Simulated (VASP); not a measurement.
# ScGaS3: single point with PBE

Crystal: ScGaS3.

```
Sc Ga S
1.0
     3.30297    1.90697    5.20174
    -3.30297    1.90697    5.20174
     0.00000   -3.81394    5.20174
Sc Ga S
2 2 6
Direct
  0.75000 0.75000 0.75000
  0.25000 0.25000 0.25000
  0.50000 0.50000 0.50000
  0.00000 0.00000 0.00000
  0.87326 0.25000 0.62674
  0.62674 0.87326 0.25000
  0.25000 0.62674 0.87326
  0.12674 0.75000 0.37326
  0.37326 0.12674 0.75000
  0.75000 0.37326 0.12674
```

- Program: VASP 6.6.1
- Task: single point
- Functional: PBE
- Potentials or basis: VASP PAW PBE potentials, release 64 (Sc_sv, Ga_d, S)
- Cutoff: 520 eV
- k mesh: 6 × 6 × 6
- Occupations: gaussian, width 0.02 eV
- Spin: no spin polarisation
- Dipole correction: no
- Further INCAR settings: ALGO = Normal; EDIFF = 1e-06; NBANDS = 53

The pressure is 0.1 GPa and the largest force is 0.018 eV/Å. The band gap on the k mesh is 0.42 eV.

Forces in eV/Å, atoms in the order of the input:
```
Sc   0.000  0.000  0.000
Sc   0.000  0.000  0.000
Ga   0.000  0.000  0.000
Ga   0.000  0.000  0.000
S   -0.009 -0.016  0.000
S    0.018  0.000  0.000
S   -0.009  0.016  0.000
S    0.009  0.016  0.000
S   -0.018  0.000  0.000
S    0.009 -0.016  0.000
```

Stress tensor (GPa, compression positive):
```
0.12 0.00 0.00
0.00 0.12 0.00
0.00 0.00 0.00
```

Levels at points of the mesh, in eV from the valence-band top:
```csv
k point,band 40,band 41,band 42,band 43,band 44,band 45
"(0.00, 0.00, 0.00)",-0.94,-0.94,0.00,0.42,1.45,1.65
"(0.50, 0.00, 0.00)",-1.39,-0.64,-0.64,1.14,1.14,1.62
"(0.50, 0.50, 0.00)",-1.09,-1.07,-0.66,0.93,1.43,1.46
"(0.50, 0.50, 0.50)",-1.78,-1.78,-1.78,1.87,1.87,1.94
```

Run time: 8.4 min on 1 thread of Intel(R) Xeon(R) Processor (Emerald Rapids), with other jobs on the host, peak memory 0.5 GiB.

Caveat: semilocal functionals underestimate gaps, and a narrow one can read as zero. A k mesh can miss the band edges.
